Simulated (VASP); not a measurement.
# GaN in VASP: single point with PBE+D3(BJ)

Aim: the single point of GaN with PBE+D3(BJ).

All numbers are computed with VASP 6.6.1; they aren't measurements. Logs are shortened: lines on timing, memory, paths and dates and some standing lists are left out, and cuts for length are marked.

## 1. The cell of the first run

The cell holds a slab with vacuum, 4 atoms: a = 3.207 Å, b = 3.207 Å, c = 17.500 Å, α = 90.00°, β = 90.00°, γ = 120.00°.

## 2. Single point, PBE+D3(BJ) (layers slid over each other, then relaxed in part)

The input, INCAR:

```
PREC = Accurate
ENCUT = 520
EDIFF = 1E-6
ISMEAR = 0
SIGMA = 0.05
LREAL = False
LASPH = True
NELM = 120
ALGO = Normal
ISIF = 2
LWAVE = False
LCHARG = False
LDIPOL = True
IDIPOL = 3
DIPOL = 0.5 0.5 0.344
GGA = PE
IVDW = 12
NBANDS = 26
GGA_COMPAT = False
NELMDL = -8
```

The input, KPOINTS:

```
Automatic mesh
0
Gamma
  9 9 1
```

The input, POSCAR:

```
GaN
1.0
    3.2065728721      0.0000000000      0.0000000000
   -1.6032864360      2.7769735663      0.0000000000
    0.0000000000      0.0000000000     17.5000000000
Ga N
2 2
Direct
    0.3333333333      0.6666666667      0.2571428571
    0.6666666667      1.3333333333      0.4308485762
    0.6666666667      0.3333333333      0.2563728306
    1.0000000000      1.0000000000      0.4329311632
```

Potentials or basis: VASP PAW PBE potentials, release 64 (Ga_d, N).

The run is started by

```console
cat potpaw_PBE.64/Ga_d/POTCAR potpaw_PBE.64/N/POTCAR > POTCAR
mpirun -np 1 vasp_std > vasp.out
```

OUTCAR:

```text
PREC = Accurate
   ENCUT = 520
   EDIFF = 1E-6
   ISMEAR = 0
   LREAL = False
   LASPH = True
   NELM = 120
   ISIF = 2
   GGA = PE
   IVDW = 12
   NELMDL = -8
 IVDW          = 12

 ion  position               nearest neighbor table
   1  0.333  0.667  0.257-   3 1.85   3 1.85   3 1.85
   2  0.667  0.333  0.431-   4 1.85   4 1.85   4 1.85
   3  0.667  0.333  0.256-   1 1.85   1 1.85   1 1.85
   4  0.000  0.000  0.433-   2 1.85   2 1.85   2 1.85

  LATTYP: Found a hexagonal cell.
 ALAT       =     3.2065728721
 C/A-ratio  =     5.4575400897

  Lattice vectors:

 A1 = (   3.2065728721,   0.0000000000,   0.0000000000)
 A2 = (  -1.6032864360,   2.7769735663,   0.0000000000)
 A3 = (   0.0000000000,   0.0000000000,  17.5000000000)

Analysis of symmetry for initial positions (statically):
=====================================================================
 Subroutine PRICEL returns:
 Original cell was already a primitive cell.

 Routine SETGRP: Setting up the symmetry group for a
 hexagonal supercell.

 Subroutine GETGRP returns: Found  6 space group operations
 (whereof  6 operations were pure point group operations)
 out of a pool of 24 trial point group operations.

The static configuration has the point symmetry C_3v.

Analysis of symmetry for dynamics (positions and initial velocities):
=====================================================================
 Subroutine PRICEL returns:
 Original cell was already a primitive cell.

 Routine SETGRP: Setting up the symmetry group for a
 hexagonal supercell.

 Subroutine GETGRP returns: Found  6 space group operations
 (whereof  6 operations were pure point group operations)
 out of a pool of 24 trial point group operations.

The dynamic configuration has the point symmetry C_3v.

 Subroutine INISYM returns: Found  6 space group operations
 (whereof  6 operations are pure point group operations),
 and found     1 'primitive' translations

----------------------------------------------------------------------------------------

                                     Primitive cell

  volume of cell :     155.8299

  direct lattice vectors                    reciprocal lattice vectors
     3.206572872  0.000000000  0.000000000     0.311859434  0.180052128  0.000000000
    -1.603286436  2.776973566  0.000000000     0.000000000  0.360104256  0.000000000
     0.000000000  0.000000000 17.500000000     0.000000000  0.000000000  0.057142857

  length of vectors
     3.206572872  3.206572872 17.500000000     0.360104256  0.360104256  0.057142857

  position of ions in fractional coordinates (direct lattice)
     0.333333333  0.666666667  0.257142857
     0.666666667  0.333333333  0.430848576
     0.666666667  0.333333333  0.256372831
[... 80 lines left out ...]
   EMIN   =  10.00;   EMAX   =-10.00  energy-range for DOS
   EFERMI =   0.00;   METHOD = LEGACY
   ISMEAR =     0;   SIGMA  =   0.05  broadening in eV -4-tet -1-fermi 0-gaus
   EFERMI_NEDOS =   21; number of points for ismear=-14 and -15
   IALGO  =     38    algorithm
   IMIX   =      4    mixing-type and parameters
     AMIX     =   0.40;   BMIX     =  1.00
     AMIX_MAG =   1.60;   BMIX_MAG =  1.00
  volume/ion in A,a.u.               =      38.96       262.90
  Fermi-wavevector in a.u.,A,eV,Ry     =   1.004520  1.898268 13.729107  1.009061
  Thomas-Fermi vector in A             =   2.137141
   LORBIT       =      0    0 simple, 1 ext, 2 COOP (PROOUT), +10 PAW based schemes
   GGA     = PE    functional components
   LHFCALC =     F    Hartree Fock is set to
   AEXX    =    0.0000 exact exchange contribution
   IVDW    =    12    specifies the selected vdW correction
   LEPSILON=     F    determine dielectric tensor
   LRPA    =     F    only Hartree local field effects (RPA)
 non-spin polarized calculation
 Gauss-broadening in eV      SIGMA  =   0.05
  energy-cutoff  :      520.00
  volume of cell :      155.83
 maximum number of plane-waves:      4254
 NGX is ok and might be reduce to    24
   NGX = 11   NGY = 11   NGZ = 65

 dipolmoment           0.000000      0.000000     -0.000005 electrons x Angstroem

 number of electron      35.9999986 magnetization

 dipolmoment           0.000000      0.000000      0.030441 electrons x Angstroem

 Free energy of the ion-electron system (eV)
  ---------------------------------------------------
  ext. energy  EPLUGINS =         0.00000000
  ---------------------------------------------------
  free energy    TOTEN  =       -22.93446841 eV

  energy without entropy =      -22.93446841  energy(sigma->0) =      -22.93446841

 E-fermi :  -1.8909     XC(G=0):  -4.3572

 val. band max:       -2.1484897249   @ k =   0.3333   0.3333   0.0000
 cond. band min:      -0.4336698531   @ k =   0.0000   0.0000   0.0000
 fundamental gap:      1.7148198718
 Fermi energy:        -1.8908886791

 k-point     1 :       0.0000    0.0000    0.0000
  band No.  band energies     occupation
      1     -17.9322      2.00000
      2     -17.3842      2.00000
      3     -15.9774      2.00000
      4     -15.9773      2.00000
      5     -15.7343      2.00000
      6     -15.7343      2.00000
[... 337 lines left out ...]
     25       7.2572      0.00000
     26       8.1981      0.00000

------------------------ aborting loop because EDIFF is reached ----------------------------------------

 vacuum level on the upper side and lower side of the slab       (xc-potential included)         0.160        -0.425

 Edisp (eV)   -0.56831

 E8    (eV) :    -0.2398

  FORCE on cell =-STRESS in cart. coord.  units (eV):
  Direction    XX          YY          ZZ          XY          YZ          ZX
  --------------------------------------------------------------------------------------
  -------------------------------------------------------------------------------------
  Total       0.20706     0.20706    -0.02900     0.00000     0.00000    -0.00000
  in kB       2.12890     2.12890    -0.29821     0.00000     0.00000    -0.00000
  external pressure =        1.32 kB  Pullay stress =        0.00 kB

 VOLUME and BASIS-vectors are now :
 -----------------------------------------------------------------------------
  energy-cutoff  :      520.00
  volume of cell :      155.83
      direct lattice vectors                 reciprocal lattice vectors
     3.206572872  0.000000000  0.000000000     0.311859434  0.180052128  0.000000000
    -1.603286436  2.776973566  0.000000000     0.000000000  0.360104256  0.000000000
     0.000000000  0.000000000 17.500000000     0.000000000  0.000000000  0.057142857

 POSITION                                       TOTAL-FORCE (eV/Angst)
 -----------------------------------------------------------------------------------
     -0.00000      1.85132      4.50000         0.000000      0.000000     -0.000922
      1.60329      0.92566      7.53985         0.000000     -0.000000      0.001445
      1.60329      0.92566      4.48652         0.000000      0.000000     -0.000558
      0.00000      0.00000      7.57630        -0.000000     -0.000000      0.000036
 -----------------------------------------------------------------------------------
    total drift:                                0.000012     -0.000006      0.000748

  FREE ENERGIE OF THE ION-ELECTRON SYSTEM (eV)
  ---------------------------------------------------
  free  energy   TOTEN  =       -23.5027738631 eV

  energy  without entropy=      -23.5027738631  energy(sigma->0) =      -23.50277386

 vacuum level on the upper side and lower side of the slab         3.238         2.640
```

It took 3.4 min on 1 thread of Intel Xeon 8259CL, shared host; peak memory 0.27 GiB.

What came out:

```
Free energy                : -23.5028 eV
Band gap on the k mesh     : 1.71 eV (least direct gap 1.96 eV)
Dispersion energy per atom : -0.142 eV
```

Levels at points of the mesh, in eV from the valence-band top:
```tsv
k point	band 14	band 15	band 16	band 17	band 18	band 19	band 20	band 21	band 22	band 23
(0.00, 0.00, 0.00)	-1.81	-0.78	-0.78	-0.25	-0.25	1.71	3.10	4.59	5.19	5.93
```

Caveat: the cell differs from its parent crystal (layers slid over each other, then relaxed in part).
